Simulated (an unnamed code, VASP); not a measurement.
Two plane-wave programs on GaSb

```
CELL_PARAMETERS angstrom
-0.03314 3.10471 3.10471
3.10471 -0.03314 3.10471
3.10471 3.10471 -0.03314
ATOMIC_POSITIONS crystal
Ga 0.99927 0.99927 0.99927
Sb 0.25073 0.25073 0.25073
```

Change from the starting cell: strained cell.

Alike in both runs: functional PBE; k mesh 12 × 12 × 12; occupations gaussian, width 0.1 eV; no spin polarisation.

The unnamed code relaxed the structure, and its values are those at the end. VASP's run is a single point on that final structure, the one shown.

|  | VASP | unnamed code |
| --- | --- | --- |
| version | VASP 6.6.1 | unnamed code |
| potentials or method | VASP PAW PBE potentials, release 64 (Ga_d, Sb) | scalar-relativistic, plane waves, PAW |
| plane-wave cutoff (eV) | 500 | 420 |
| valence electrons in the cell | 18 | 28 |

The unnamed code gave:

| Quantity | Value |
| --- | --- |
| gap on the k mesh at the Fermi level (eV) | 0.11 |
| least direct gap on the mesh (eV) | 0.11 |
| pressure (GPa) | -0.6 |

Task: What did VASP give for the same quantities?

Result: gap on the k mesh at the Fermi level (eV): 0.11; least direct gap on the mesh (eV): 0.11; pressure (GPa): -0.5.

VASP's potentials hold 18 valence electrons a cell and the unnamed code's 28, so a difference there can come from the potentials and not from the codes. The unnamed code's warnings: stress scf threshold loose.

Spin-orbit coupling is off throughout.

How long it took:

|  | unnamed code | VASP |
| --- | --- | --- |
| wall time | 9 s | not given |
| run on | 4 threads | 1 core |
| processor | Intel Xeon Platinum 8559C (Emerald Rapids) | Intel Xeon 8259CL |
| launch command | `dft run input.yaml --threads 4 --pin off --max-ram 8192MiB --backend cpu --events-out ev --progress --plain --runs-dir out` | `mpirun -np 1 vasp_std > vasp.out` |

Each time is that of a single run on a shared host, so it is rough. The unnamed code's time covers its whole relaxation, of 4 steps. The unnamed code was a development build. These times show the scale of the cost.
